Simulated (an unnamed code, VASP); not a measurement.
One calculation of Cd4Se, two programs

```xyz
5
Lattice="-2.1522 2.1522 7.1392 2.1522 -2.1522 7.1392 2.1522 2.1522 -7.1392" Properties=species:S:1:pos:R:3 pbc="T T T"
Cd    0.0000    2.1522    5.0373
Cd    2.1522    0.0000    5.0373
Cd    2.1522    0.0000    2.1019
Cd    0.0000    2.1522    2.1019
Se    0.0000    0.0000    0.0000
```

Alike in both runs: functional PBE; k mesh 10 × 10 × 10; occupations gaussian, width 0.1 eV; no spin polarisation.

The unnamed code relaxed the structure, and its values are those at the end. VASP's run is a single point on that final structure, the one shown.

```csv
,VASP,unnamed code
version,VASP 6.6.1,unnamed code
potentials or method,"VASP PAW PBE potentials, release 64 (Cd, Se)","scalar-relativistic, plane waves, PAW"
plane-wave cutoff (eV),520,420
valence electrons in the cell,54,96
```

|  | VASP | unnamed code | unnamed code less VASP |
| --- | --- | --- | --- |
| gap on the k mesh at the Fermi level (eV) | none | none | - |
| pressure (GPa) | 0.2 | 0.0 | -0.21 |

A gap of «none» marks a metal or a gap that the smearing closes. With one functional, cell and mesh, what is left measures potentials, basis and numerics. VASP's potentials hold 54 valence electrons a cell and the unnamed code's 96, so a difference there can come from the potentials and not from the codes.

Run times:

- unnamed code: 238 s of wall time on 1 thread of an AMD EPYC (Zen 3), started by `dft run input.yaml --threads 1 --pin off --max-ram 2560MiB --backend cpu --events-out ev --progress --plain --runs-dir out`.

Each run was timed once on a shared host, so it is rough. The unnamed code's time covers its whole relaxation, of 5 steps. The unnamed code was a development build.
